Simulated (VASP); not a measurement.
Input of a VASP 6.6.1 run:

Contents of INCAR:

```
PREC     = Accurate       # precision mode
ENCUT    = 600            # plane-wave cutoff, eV
EDIFF    = 1E-6           # SCF threshold, eV
ISMEAR   = 0              # smearing method
SIGMA    = 0.01           # smearing width, eV
LREAL    = F              # projectors in reciprocal space
LASPH    = T              # aspherical terms in the spheres
NELM     = 120            # most SCF steps
ALGO     = Normal         # electronic algorithm
ISIF     = 2              # what is computed and relaxed
LWAVE    = F              # write WAVECAR
LCHARG   = F              # write CHGCAR
NBANDS   = 19             # bands
GGA_COMPAT= F
```

File KPOINTS:

```
regular mesh
0
Gamma
  4 4 4
```

File POSCAR:

```
BaF2
1.0
    0.0000000000      3.0971612412      3.0971612412
    3.0971612412      0.0000000000      3.0971612412
    3.0971612412      3.0971612412      0.0000000000
Ba F
1 2
Direct
    0.0000000000      0.0000000000      0.0000000000
    0.2500000000      0.2500000000      0.2500000000
    0.7500000000      0.7500000000      0.7500000000
```

Potentials or basis: VASP PAW LDA potentials, release 64 (Ba_sv, F).

Launch:

```sh
$ cat potpaw_LDA.64/Ba_sv/POTCAR potpaw_LDA.64/F/POTCAR > POTCAR
$ mpirun -np 1 vasp_std > vasp.out
```

**Question.** Predict the band gap on the k mesh.

**Answer.** 6.40 eV (least direct gap 6.49 eV).

**Question.** Predict the pressure.

**Answer.** -3.3 GPa.

Caveat: the k points lie up to 0.44 Å⁻¹ apart; spin-orbit coupling is left out, which moves the levels of the heavy elements. A k mesh can miss the band edges.

Time and hardware: the LDA single point behind this (3 atoms in its input) took 13 s on one MPI rank of Intel Xeon Platinum 8488C (Sapphire Rapids). The host was shared with other jobs.
